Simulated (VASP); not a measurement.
A run of VASP 6.6.1:

The input POSCAR:

```
CaSe
1.0
    3.6347849122      0.0000000000      0.0000000000
    0.0000000000      3.6347849122      0.0000000000
    0.0000000000      0.0000000000      3.6347849122
Ca Se
1 1
Direct
    0.0000000000      0.0000000000      0.0000000000
    0.5000000000      0.5000000000      0.5000000000
```

INCAR.step1

```
PREC = Accurate
ENCUT = 520
EDIFF = 1E-5
ISMEAR = 0
SIGMA = 0.01
LREAL = False
LASPH = True
NELM = 80
ALGO = Normal
ISIF = 2
LWAVE = True
LCHARG = False
NBANDS = 15
GGA = PE
```

File INCAR.step2:

```
PREC = Accurate
ENCUT = 520
EDIFF = 1E-7
ISMEAR = 0
SIGMA = 0.01
LREAL = False
LASPH = True
NELM = 80
ALGO = Normal
ISIF = 2
LWAVE = False
LCHARG = False
GGA = PE
LHFCALC = True
AEXX = 0.15
HFSCREEN = 0.5
PRECFOCK = Normal
NBANDS = 15
ISTART = 1
```

KPOINTS

```
regular mesh
0
Gamma
  4 4 4
```

Potentials or basis: VASP PAW PBE potentials, release 64 (Ca_sv, Se).

The run is started by

```bash
$ cat potpaw_PBE.64/Ca_sv/POTCAR potpaw_PBE.64/Se/POTCAR > POTCAR
$ cp INCAR.step1 INCAR
$ mpirun -np 1 vasp_std > vasp.out
$ cp INCAR.step2 INCAR
$ mpirun -np 1 vasp_std > vasp.out
```

Hardware: 1 thread of Oxide Virtual Turin-like Processor, on a shared host.

Question: Estimate the wall time of this run.

Answer: Run time: 14 min on 1 thread of Oxide Virtual Turin-like Processor, on a shared host, peak memory 0.24 GiB. Counts: k points 10.
